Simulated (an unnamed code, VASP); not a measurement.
# One calculation of Al3Ni2, two programs

```
CELL_PARAMETERS angstrom
4.00314 0.00000 0.00000
-2.00157 3.46682 0.00000
0.29157 0.00000 4.85946
ATOMIC_POSITIONS crystal
Al 0.00000 0.00000 0.00000
Al 0.33590 0.66786 0.64786
Al 0.66410 0.33214 0.35214
Ni 0.33029 0.66690 0.14555
Ni 0.66971 0.33310 0.85445
```

Change from the starting cell: shear of c along a, cell held, atoms relaxed: +6.0 %.

Alike in both runs: functional PBEsol; k mesh 12 × 12 × 8; occupations gaussian, width 0.1 eV; no spin polarisation.

The unnamed code relaxed the structure, and its values are those at the end. VASP's run is a single point on that final structure, the one shown.

```csv
,VASP,unnamed code
version,VASP 6.6.1,unnamed code
potentials or method,"VASP PAW PBE potentials, release 64 (Al, Ni), cutoff 520 eV","scalar-relativistic, plane waves, PAW"
valence electrons in the cell,29,45
```

```tsv
	VASP	unnamed code	unnamed code less VASP
gap on the k mesh at the Fermi level (eV)	none	none	-
pressure (GPa)	0.3	0.2	-0.05
rms of the force components (eV/Å)	0.005	0.001	-0.0037
```

VASP's potentials were made for PBE, not for PBEsol. A gap of «none» marks a metal or a gap that the smearing closes. VASP's potentials hold 29 valence electrons a cell and the unnamed code's 45, so a difference there can come from the potentials and not from the codes. The unnamed code's warnings: stress scf threshold loose.

Time and hardware:

- unnamed code: 145 s of wall time on 1 thread of an Intel Xeon Platinum 8259CL (Skylake/Cascade Lake), started by `dft run input.yaml --threads 1 --pin off --max-ram 2560MiB --backend cpu --events-out ev --progress --plain --runs-dir out`.

Each time is that of a single run on a host shared with other jobs, which can slow it. The unnamed code's time covers its whole relaxation, of 3 steps. The unnamed code was a development build. These times show the scale of the cost.
